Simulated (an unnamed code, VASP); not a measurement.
# One calculation of YSbPb2O6, two programs

```xyz
20
Lattice="5.1128 -2.9288 0.0038 5.1128 2.9288 0.0038 -3.2587 0.0000 9.6527" Properties=species:S:1:pos:R:3 pbc="T T T"
Y     4.2981   -1.4474    2.4170
Y     2.6688    1.4474    7.2433
Sb    2.5564    1.4644    0.0019
Sb    0.9271   -1.4644    4.8282
Pb    6.0526    1.6777    1.2343
Pb    2.5436    1.6777    3.5996
Pb    0.9143   -1.6777    8.4260
Pb    4.4233   -1.6777    6.0606
O     5.8656   -1.7343    0.8256
O     2.7307   -1.7343    4.0083
O     1.1013    1.7343    8.8346
O     4.2363    1.7343    5.6520
O    -1.2453    0.2138    8.2057
O     6.5829    0.2138    6.2809
O     8.2123   -0.2138    1.4546
O     0.3840   -0.2138    3.3793
O     1.5034    0.0855    5.9442
O     3.8342    0.0855    8.5424
O     5.4635   -0.0855    3.7160
O     3.1327   -0.0855    1.1179
```

Alike in both runs: task single point; functional PBE0; k mesh 2 × 2 × 2; occupations fermi-dirac, width 0.02 eV; no spin polarisation.

|  | VASP | unnamed code |
| --- | --- | --- |
| version | VASP 6.6.1 | unnamed code |
| potentials or method | VASP PAW PBE potentials, release 64 (Y_sv, Sb, Pb_d, O) | PAW plane waves |
| plane-wave cutoff (eV) | 520 | 420 |
| valence electrons in the cell | 160 | 180 |

|  | VASP | unnamed code | unnamed code less VASP |
| --- | --- | --- | --- |
| gap on the k mesh at the Fermi level (eV) | 4.69 | 4.67 | -0.021 |
| pressure (GPa) | -1.2 | -0.6 | +0.56 |
| traceless stress, the component that is largest in VASP (GPa) | -0.56 | -0.53 | +0.032 |
| rms of the force components (eV/Å) | 0.071 | 0.061 | -0.0097 |

Atom by atom the forces differ by 0.024 eV/Å (rms over components). VASP's potentials hold 160 valence electrons a cell and the unnamed code's 180, so a difference there can come from the potentials and not from the codes. The unnamed code's warnings: stress exchange threshold loose, stress scf threshold loose.

The k mesh is coarse, so the values compare programs but aren't converged. Neither program's run includes spin-orbit coupling.

Cost of the runs:

- unnamed code: 85 s of wall time on 6 threads of an Intel Xeon Platinum 8488C (Sapphire Rapids), started by `dft run input.yaml --threads 6 --pin off --max-ram 14336MiB --backend cpu --events-out ev --progress --plain --runs-dir out`.

Each run was timed once on a shared host, so it is rough. A time includes anything else that the run computed. The unnamed code was a development build.
